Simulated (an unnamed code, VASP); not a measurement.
# Two plane-wave programs on TiO2

```xyz
6
Lattice="-1.9405 1.9405 5.1507 1.9405 -1.9405 5.1507 1.9405 1.9405 -5.1507" Properties=species:S:1:pos:R:3 pbc="T T T"
Ti    0.0000    0.0000    0.0000
Ti    0.0000    1.9404    2.5753
O     0.0000    0.0000    2.1141
O     0.0000    1.9405    4.6895
O     0.0000    1.9405    0.4612
O     0.0000    0.0000    8.1873
```

Alike in both runs: task single point; functional PBE; k mesh 8 × 8 × 8; occupations gaussian, width 0.05 eV; no spin polarisation; Hubbard terms Ti d U = 4.0 eV.

```csv
,VASP,unnamed code
version,VASP 6.6.1,unnamed code
potentials or method,"VASP PAW PBE potentials, release 64 (Ti_sv, O)","scalar-relativistic, plane waves, PAW"
plane-wave cutoff (eV),520,520
valence electrons in the cell,48,48
```

The unnamed code gave:

| Quantity | Value |
| --- | --- |
| gap on the k mesh at the Fermi level (eV) | 2.37 |
| least direct gap on the mesh (eV) | 2.66 |
| pressure (GPa) | -14.2 |
| traceless stress, the component that is largest in VASP (GPa) | -3.57 |
| rms of the force components (eV/Å) | 0.279 |

**Question.** Estimate VASP's values.

**Answer.** gap on the k mesh at the Fermi level (eV): 2.43; least direct gap on the mesh (eV): 2.72; pressure (GPa): -11.1; traceless stress, the component that is largest in VASP (GPa): -4.57; rms of the force components (eV/Å): 0.237.

The programs project onto different local orbitals, so the same U acts differently, and such runs can settle in different states. Atom by atom the forces differ by 0.042 eV/Å (rms over components).

How long it took:

|  | VASP | unnamed code |
| --- | --- | --- |
| wall time | not given | 12 s |
| run on | 1 core | 2 threads |
| processor | Intel Xeon 8259CL | Arm Neoverse V1 |
| launch command | `mpirun -np 1 vasp_std > vasp.out` | `dft run input.yaml --threads 2 --pin off --max-ram 4096MiB --backend cpu --events-out ev --progress --plain --runs-dir out` |

Each run was timed once on a host shared with other jobs, which can slow it. A run may also have computed things that aren't shown. The unnamed code was a development build. These times show the scale of the cost.
